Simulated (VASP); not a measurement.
# Si (C2/c) in VASP: notebook

The runs below take Si through single point, with RPBE.

All numbers are computed with VASP 6.6.1; they aren't measurements. Logs are shortened: lines on timing, memory, paths and dates and some standing lists are left out, and cuts for length are marked.

## 1. The cell of the first run

The typed cell holds 2 atoms: a = 3.614 Å, b = 3.614 Å, c = 3.616 Å, α = 97.62°, β = 97.62°, γ = 137.20°.

## 2. Single point, RPBE (14.94 Å³/atom)

File INCAR:

```
SYSTEM = Si
PREC = Accurate
ENCUT = 520
EDIFF = 1E-6
ISMEAR = -1
SIGMA = 0.1
LREAL = .False.
LASPH = .True.
NELM = 60
ALGO = Normal
ISIF = 2
LWAVE = .False.
LCHARG = .True.
GGA = RP
LELF = .True.
LVHAR = .True.
NBANDS = 11
```

File KPOINTS:

```
Automatic mesh
0
Gamma
  15 15 10
  0 0 0
```

File POSCAR:

```
Si
1.0
   -2.3786684103      2.3797434882      1.3184590659
    2.3797434882     -2.3786684103      1.3184590659
    2.3812301622      2.3812301622     -1.3164900588
Si
2
Direct
    0.9999999129      0.0000000871      0.0000000000
    0.7500000871      0.2499999129      0.5000000000
```

Potentials or basis: VASP PAW PBE potentials, release 64 (Si).

On the command line:

```
> cat potpaw_PBE.64/Si/POTCAR > POTCAR
> mpirun -np 1 vasp_std > vasp.out
```

OUTCAR:

```text
SYSTEM = Si
   PREC = Accurate
   ENCUT = 520
   EDIFF = 1E-6
   ISMEAR = -1
   LREAL = .False.
   LASPH = .True.
   NELM = 60
   ISIF = 2
   GGA = RP

 ion  position               nearest neighbor table
   1  1.000  0.000  0.000-   2 2.47   2 2.47   2 2.47   2 2.47   2 3.09   2 3.09   2 3.10   2 3.10

   2  0.750  0.250  0.500-   1 2.47   1 2.47   1 2.47   1 2.47   1 3.09   1 3.09   1 3.10   1 3.10

  LATTYP: Found a base centered monoclinic cell.
 ALAT       =     2.6369185701
 B/A-ratio  =     2.5519978958
 C/A-ratio  =     1.3712033909
 COS(beta)  =    -0.3635615187

  Lattice vectors:

 A1 = (  -2.3786684103,   2.3797434882,   1.3184590659)
 A2 = (   2.3797434882,  -2.3786684103,   1.3184590659)
 A3 = (   2.3812301622,   2.3812301622,  -1.3164900588)

Analysis of symmetry for initial positions (statically):
=====================================================================
 Subroutine PRICEL returns:
 Original cell was already a primitive cell.

 Routine SETGRP: Setting up the symmetry group for a
 base centered monoclinic supercell.

 Subroutine GETGRP returns: Found  4 space group operations
 (whereof  2 operations were pure point group operations)
 out of a pool of  4 trial point group operations.

The static configuration has the point symmetry C_2 .
 The point group associated with its full space group is C_2h.

Analysis of symmetry for dynamics (positions and initial velocities):
=====================================================================
 Subroutine PRICEL returns:
 Original cell was already a primitive cell.

 Routine SETGRP: Setting up the symmetry group for a
 base centered monoclinic supercell.

 Subroutine GETGRP returns: Found  4 space group operations
 (whereof  2 operations were pure point group operations)
 out of a pool of  4 trial point group operations.

The dynamic configuration has the point symmetry C_2 .
 The point group associated with its full space group is C_2h.

 Subroutine INISYM returns: Found  4 space group operations
 (whereof  2 operations are pure point group operations),
 and found     1 'primitive' translations

----------------------------------------------------------------------------------------

                                     Primitive cell

  volume of cell :      29.8853

  direct lattice vectors                    reciprocal lattice vectors
    -2.378668410  2.379743488  1.318459066    -0.000269737  0.209884411  0.379145122
     2.379743488 -2.378668410  1.318459066     0.209884411 -0.000269737  0.379145122
     2.381230162  2.381230162 -1.316490059     0.209928184  0.209928184 -0.000171176

  length of vectors
     3.613803645  3.613803645  3.615751685     0.433361930  0.433361930  0.296883334

  position of ions in fractional coordinates (direct lattice)
     0.999999913  0.000000087  1.000000000
     0.750000087  0.249999913  0.500000000

  ion indices of the primitive-cell ions
   primitive index   ion index
                 1           1
                 2           2

----------------------------------------------------------------------------------------

 KPOINTS: Automatic mesh

Automatic generation of k-mesh.
 Grid dimensions read from file:
 generate k-points for:   15   15   10

 Generating k-lattice:

  Cartesian coordinates                     Fractional coordinates (reciprocal lattice)
    -0.000017982  0.013992294  0.025276341     0.066666667  0.000000000 -0.000000000
     0.013992294 -0.000017982  0.025276341     0.000000000  0.066666667 -0.000000000
     0.020992818  0.020992818 -0.000017118     0.000000000  0.000000000  0.100000000

  Length of vectors
     0.028890795  0.028890795  0.029688333

  Shift w.r.t. Gamma in fractional coordinates (k-lattice)
     0.000000000  0.000000000  0.000000000

 Subroutine IBZKPT returns following result:
 ===========================================

 Found    608 irreducible k-points:

 Following reciprocal coordinates:
            Coordinates               Weight
  0.000000  0.000000  0.000000      1.000000
  0.066667  0.000000 -0.000000      4.000000
  0.133333 -0.000000  0.000000      4.000000
  0.200000 -0.000000  0.000000      4.000000
  0.266667 -0.000000  0.000000      4.000000
  0.333333 -0.000000  0.000000      4.000000
[... 16 lines left out ...]
  0.133333  0.133333  0.000000      2.000000
  0.200000  0.133333 -0.000000      4.000000
 [... further k-points ...]
   k-points           NKPTS =    608   k-points in BZ     NKDIM =    608   number of bands    NBANDS=     11
   number of dos      NEDOS =    301   number of ions     NIONS =      2
   total plane-waves  NPLWV =  21952
   dimension x,y,z NGX =    28 NGY =   28 NGZ =   28
   dimension x,y,z NGXF=    56 NGYF=   56 NGZF=   56
   ions per type =               2
   NGX,Y,Z   is equivalent  to a cutoff of  12.88, 12.88, 12.87 a.u.
   NGXF,Y,Z  is equivalent  to a cutoff of  25.76, 25.76, 25.75 a.u.
 SYSTEM =  Si
   PREC   = accura    normal or accurate (medium, high low for compatibility)
   ISTART =      0    job   : 0-new  1-cont  2-samecut
   ICHARG =      2    charge: 1-file 2-atom 10-const
   ISPIN  =      1    spin polarized calculation?
   LNONCOLLINEAR =      F non collinear calculations
   LSORBIT =      F    spin-orbit coupling
   LASPH  =      T    aspherical Exc in radial PAW
   ENCUT  =  520.0 eV  38.22 Ry    6.18 a.u.   6.72  6.72  6.72*2*pi/ulx,y,z
   NELM   =     60;   NELMIN=  2; NELMDL= -5     # of ELM steps
   EDIFF  = 0.1E-05   stopping-criterion for ELM
   LREAL  =      F    real-space projection
   EDIFFG = 0.1E-04   stopping-criterion for IOM
   NSW    =      0    number of steps for IOM
   IBRION =     -1    ionic relax: 0-MD 1-quasi-New 2-CG
   NFREE  =      0    steps in history (QN), initial steepest desc. (CG)
   ISIF   =      2    stress and relaxation
   ISYM   =      2    0-nonsym 1-usesym 2-fastsym
   POTIM  = 0.5000    time-step for ionic-motion
   TEBEG  =    0.0;   TEEND  =   0.0 temperature during run
   PSTRESS=    0.0 pullay stress
   NELECT =       8.0000    total number of electrons
   NUPDOWN=      -1.0000    fix difference up-down
   EMIN   =  10.00;   EMAX   =-10.00  energy-range for DOS
   EFERMI =   0.00;   METHOD = LEGACY
   ISMEAR =    -1;   SIGMA  =   0.10  broadening in eV -4-tet -1-fermi 0-gaus
   EFERMI_NEDOS =   21; number of points for ismear=-14 and -15
   IALGO  =     38    algorithm
   IMIX   =      4    mixing-type and parameters
     AMIX     =   0.40;   BMIX     =  1.00
     AMIX_MAG =   1.60;   BMIX_MAG =  1.00
  volume/ion in A,a.u.               =      14.94       100.84
  Fermi-wavevector in a.u.,A,eV,Ry     =   1.055080  1.993813 15.145930  1.113194
  Thomas-Fermi vector in A             =   2.190265
   LORBIT       =      0    0 simple, 1 ext, 2 COOP (PROOUT), +10 PAW based schemes
   GGA     = RP    functional components
   LHFCALC =     F    Hartree Fock is set to
   AEXX    =    0.0000 exact exchange contribution
   IVDW    =     0    specifies the selected vdW correction
   LEPSILON=     F    determine dielectric tensor
   LRPA    =     F    only Hartree local field effects (RPA)
 non-spin polarized calculation
  energy-cutoff  :      520.00
  volume of cell :       29.89
 maximum number of plane-waves:       817
   NGX = 13   NGY = 13   NGZ = 13

 number of electron       8.0000000 magnetization

 Free energy of the ion-electron system (eV)
  ---------------------------------------------------
  ext. energy  EPLUGINS =         0.00000000
  ---------------------------------------------------
  free energy    TOTEN  =        -9.67544325 eV

  energy without entropy =       -9.65228767  energy(sigma->0) =       -9.66386546

 E-fermi :   9.4699     XC(G=0): -10.9709

 val. band max:        9.4663877731   @ k =   0.3333  -0.0000   0.3000
 cond. band min:       9.4722394616   @ k =  -0.1333  -0.4667   0.1000
 fundamental gap:      0.0058516885
 Fermi energy:         9.4699155516

 k-point     1 :       0.0000    0.0000    0.0000
  band No.  band energies     occupation
      1      -4.4334      2.00000
      2       6.9510      2.00000
      3       6.9742      2.00000
      4       7.6076      2.00000
      5      10.9469      0.00000
      6      17.0472      0.00000
      7      18.5994      0.00000
      8      18.6056      0.00000
      9      18.9398      0.00000
     10      19.6364      0.00000
     11      20.2890      0.00000

 k-point     2 :       0.0667    0.0000   -0.0000
  band No.  band energies     occupation
      1      -4.3130      2.00000
      2       6.5382      2.00000
      3       6.9051      2.00000
      4       8.2362      1.99999
      5      11.2249      0.00000
      6      16.3327      0.00000
      7      17.2575      0.00000
      8      18.4106      0.00000
      9      18.4172      0.00000
     10      19.5811      0.00000
     11      21.0596      0.00000

 k-point     3 :       0.1333   -0.0000    0.0000
  band No.  band energies     occupation
      1      -3.9524      2.00000
      2       6.1018      2.00000
      3       6.7963      2.00000
      4       9.2607      1.78030
      5      11.9833      0.00000
      6      14.7169      0.00000
      7      15.2190      0.00000
      8      17.3512      0.00000
      9      17.5041      0.00000
     10      18.6529      0.00000
     11      20.6409      0.00000
[... 267 lines left out ...]
 k-point    23 :       0.1333    0.1333    0.0000
  band No.  band energies     occupation
      1      -2.7417      2.00000
      2       6.0327      2.00000
      3       8.2175      1.99999
      4       9.7644      0.10000
      5      11.2225      0.00000
      6      11.5552      0.00000
      7      13.6956      0.00000
      8      14.7392      0.00000
      9      15.2063      0.00000
     10      17.5667      0.00000
     11      19.8613      0.00000

 k-point    24 :       0.2000    0.1333   -0.0000
  band No.  band energies     occupation
      1      -1.7852      2.00000
      2       6.1339      2.00000
      3       8.1093      2.00000
      4       8.6289      1.99956
      5       9.9303      0.01984
      6      11.9090      0.00000
      7      13.1618      0.00000
      8      13.9199      0.00000
      9      15.7762      0.00000
     10      17.4053      0.00000
     11      20.1990      0.00000

 [... further k-points ...]

------------------------ aborting loop because EDIFF is reached ----------------------------------------

  FORCE on cell =-STRESS in cart. coord.  units (eV):
  Direction    XX          YY          ZZ          XY          YZ          ZX
  --------------------------------------------------------------------------------------
  -------------------------------------------------------------------------------------
  Total        0.8321196      0.8321196      0.7577419     -0.0447074      0.0082662      0.0082662
  in kB       44.6106352     44.6106352     40.6231825     -2.3968031      0.4431591      0.4431592
  external PRESSURE =      43.2814843 kB  Pullay stress =       0.0000000 kB

 VOLUME and BASIS-vectors are now :
 -----------------------------------------------------------------------------
  energy-cutoff  :      520.00
  volume of cell :       29.89
      direct lattice vectors                 reciprocal lattice vectors
    -2.378668410  2.379743488  1.318459066    -0.000269737  0.209884411  0.379145122
     2.379743488 -2.378668410  1.318459066     0.209884411 -0.000269737  0.379145122
     2.381230162  2.381230162 -1.316490059     0.209928184  0.209928184 -0.000171176

 POSITION                                       TOTAL-FORCE (eV/Angst)
 -----------------------------------------------------------------------------------
     -2.37867      2.37974      1.31846         0.000723     -0.000723     -0.000000
      0.00155      2.38076      0.66021        -0.000723      0.000723      0.000000
 -----------------------------------------------------------------------------------
    total drift:                                0.000000      0.000000     -0.000000

  FREE ENERGIE OF THE ION-ELECTRON SYSTEM (eV)
  ---------------------------------------------------
  free  energy   TOTEN  =        -9.6754432513 eV

  energy  without entropy=       -9.6522876749  energy(sigma->0) =       -9.66386546
```

Wall time 4.7 min (1 thread of Oxide Virtual Turin-like, shared host); peak memory 0.23 GiB.

Results:

```
Free energy            : -9.6754 eV
Pressure               : 4.3 GPa
Band gap on the k mesh : zero (bands 4 and 5 overlap by 6.62 eV)
```

Stress tensor (GPa, compression positive):
```
 4.46 -0.24  0.04
-0.24  4.46  0.04
 0.04  0.04  4.06
```

Levels at points of the mesh, in eV from the Fermi level:
| k point | band 2 | band 3 | band 4 | band 5 | band 6 | band 7 |
| --- | --- | --- | --- | --- | --- | --- |
| (0.00, 0.00, 0.00) | -2.52 | -2.50 | -1.86 | 1.48 | 7.58 | 9.13 |
| (0.00, 0.00, 0.50) | -10.76 | 0.35 | 0.35 | 2.65 | 2.65 | 8.47 |

Caveat: the cell stands under pressure; the PAW data sets were made with another functional, which shifts forces and pressure a little.

## 3. Single point, RPBE (15.57 Å³/atom)

This run uses another cell than the first one, of 15.57 Å³/atom.

File INCAR:

```
SYSTEM = Si
ALGO = Normal ; EDIFF = 1E-6
ENCUT = 520 ; GGA = RP
ISIF = 2 ; ISMEAR = -1
LASPH = .TRUE. ; LCHARG = .FALSE.
LREAL = .FALSE. ; LWAVE = .FALSE.
NBANDS = 11 ; NELM = 80
PREC = Accurate ; SIGMA = 0.1
```

File KPOINTS:

```
k-points
0
G
  15 15 10
  0 0 0
```

File POSCAR:

```
Si
1.0
   -2.4112569587      2.4123467654      1.3365223936
    2.4123467654     -2.4112569587      1.3365223936
    2.4138538074      2.4138538074     -1.3345264105
Si
2
Direct
    0.9999999129      0.0000000871      0.0000000000
    0.7500000871      0.2499999129      0.5000000000
```

Potentials or basis: VASP PAW PBE potentials, release 64 (Si).

On the command line:

```
> cat potpaw_PBE.64/Si/POTCAR > POTCAR
> mpirun -np 1 vasp_std > vasp.out
```

Wall time 4.3 min (1 thread of Oxide Virtual Turin-like, shared host); peak memory 0.25 GiB.

It converged, with:

| Item | Value |
| --- | --- |
| Free energy | -9.6905 eV |
| Pressure | -0.3 GPa |
| Band gap on the k mesh | zero (bands 4 and 5 overlap by 6.36 eV) |

Forces on the atoms (eV/Å):
```
Si   0.002 -0.002  0.000
Si  -0.002  0.002  0.000
```

Stress tensor (GPa, compression positive):
```
-0.35 -0.24  0.04
-0.24 -0.35  0.04
 0.04  0.04 -0.28
```

Levels at points of the mesh, in eV from the Fermi level:
```
           k point  band 1  band 2  band 3  band 4  band 5  band 6  band 7  band 8  band 9
(0.00, 0.00, 0.00)  -13.54   -2.43   -2.41   -2.01    1.65    7.44    8.79    8.79    9.08
(0.00, 0.00, 0.50)  -10.50  -10.50    0.36    0.36    2.58    2.58    8.17    8.17    9.38
```

Caveat: the PAW data sets were made with another functional, which shifts forces and pressure a little.

## 4. Single point, RPBE (16.19 Å³/atom)

This run uses another cell than the first one, of 16.19 Å³/atom.

File INCAR:

```
  PREC = Accurate
  ENCUT = 520
  EDIFF = 1E-6
  ISMEAR = -1
  SIGMA = 0.1
  LREAL = False
  LASPH = True
  NELM = 100
  ALGO = Normal
  ISIF = 2
  LWAVE = False
  LCHARG = True
  GGA = RP
  LELF = True
  LVHAR = True
  NBANDS = 11
```

File KPOINTS:

```
Automatic mesh
0
Gamma
  15 15 10
```

File POSCAR:

```
Si
1.0
   -2.4429876627      2.4440918107      1.3541102315
    2.4440918107     -2.4429876627      1.3541102315
    2.4456186844      2.4456186844     -1.3520879825
Si
2
Direct
    0.9999999129      0.0000000871      0.0000000000
    0.7500000871      0.2499999129      0.5000000000
```

On the command line:

```
> cat potpaw_PBE.64/Si/POTCAR > POTCAR
> mpirun -np 1 vasp_std > vasp.out
```

Run time: 3.7 min. Hardware: 1 thread of Oxide Virtual Turin-like, shared host; peak memory 0.25 GiB.

The run converged. Its results:

```
Free energy            : -9.6731 eV
Pressure               : -4.0 GPa
Band gap on the k mesh : zero (bands 4 and 5 overlap by 6.10 eV)
```

Forces on the atoms (eV/Å):
```
Si   0.002 -0.002  0.000
Si  -0.002  0.002  0.000
```

Stress tensor (GPa, compression positive):
```
-4.21 -0.24  0.03
-0.24 -4.21  0.03
 0.03  0.03 -3.73
```

Levels at points of the mesh, in eV from the Fermi level:
```
           k point  band 1  band 2  band 3  band 4  band 5  band 6  band 7  band 8  band 9
(0.00, 0.00, 0.00)  -13.21   -2.35   -2.33   -2.15    1.81    7.29    8.47    8.47    8.72
(0.00, 0.00, 0.50)  -10.25  -10.25    0.38    0.38    2.50    2.50    7.89    7.89    9.25
```

Caveat: the cell stands under tension; the PAW data sets were made with another functional, which shifts forces and pressure a little.

## 5. Single point, RPBE (16.81 Å³/atom)

This run uses another cell than the first one, of 16.81 Å³/atom.

File INCAR:

```
SYSTEM = Si
  ALGO = Normal
  EDIFF = 1E-6
  ENCUT = 520
  GGA = RP
  ISIF = 2
  ISMEAR = -1
  LASPH = .True.
  LCHARG = .False.
  LREAL = .False.
  LWAVE = .False.
  NBANDS = 11
  NELM = 60
  PREC = Accurate
  SIGMA = 0.1
```

File KPOINTS:

```
k-points
0
Gamma
  15 15 10
  0 0 0
```

File POSCAR:

```
Si
1.0
   -2.4739148403      2.4750329664      1.3712526872
    2.4750329664     -2.4739148403      1.3712526872
    2.4765791697      2.4765791697     -1.3692048373
Si
2
Direct
    0.9999999129      0.0000000871      0.0000000000
    0.7500000871      0.2499999129      0.5000000000
```

On the command line:

```
> cat potpaw_PBE.64/Si/POTCAR > POTCAR
> mpirun -np 1 vasp_std > vasp.out
```

Wall time 3 min (1 thread of Oxide Virtual Turin-like, shared host); peak memory 0.25 GiB.

Results (log left out):

```
Free energy            : -9.6298 eV
Pressure               : -7.0 GPa
Largest force          : 0.003 eV/Å
Band gap on the k mesh : zero (bands 4 and 5 overlap by 5.85 eV)
```

Forces in eV/Å, atoms in the order of the input:
```
Si   0.002 -0.002  0.000
Si  -0.002  0.002  0.000
```

Stress tensor (GPa, compression positive):
```
-7.29 -0.24  0.02
-0.24 -7.29  0.02
 0.02  0.02 -6.44
```

Levels at points of the mesh, in eV from the Fermi level:
```csv
k point,band 1,band 2,band 3,band 4,band 5,band 6,band 7,band 8
"(0.00, 0.00, 0.00)",-12.90,-2.28,-2.27,-2.25,1.96,7.14,8.17,8.17
"(0.00, 0.00, 0.50)",-10.02,-10.02,0.39,0.39,2.42,2.42,7.63,7.63
```

Caveat: the cell stands under tension; the PAW data sets were made with another functional, which shifts forces and pressure a little.

## 6. Summary

| cell | gap on the mesh (eV) | pressure (GPa) |
| --- | --- | --- |
| a = 3.614, b = 3.614, c = 3.616 Å, angles 97.6, 97.6, 137.2°, 2 atoms | none | 4.3 |
| a = 3.663, b = 3.663, c = 3.665 Å, angles 97.6, 97.6, 137.2°, 2 atoms | none | -0.3 |
| a = 3.712, b = 3.712, c = 3.714 Å, angles 97.6, 97.6, 137.2°, 2 atoms | none | -4.0 |
| a = 3.759, b = 3.759, c = 3.761 Å, angles 97.6, 97.6, 137.2°, 2 atoms | none | -7.0 |

Alike in all rows: task single point; level RPBE; potentials or basis VASP PAW PBE potentials, release 64 (Si); no spin polarisation; k mesh 15 × 15 × 10; cutoff (eV) 520; smearing fermi-dirac 0.1 eV.

Caveats: the PAW data sets were made with another functional, which shifts forces and pressure a little; the cell stands under tension (at least some runs); the cell stands under pressure (at least some runs).

Total energies depend on the potentials used, so only differences within one code and one set of settings carry meaning.
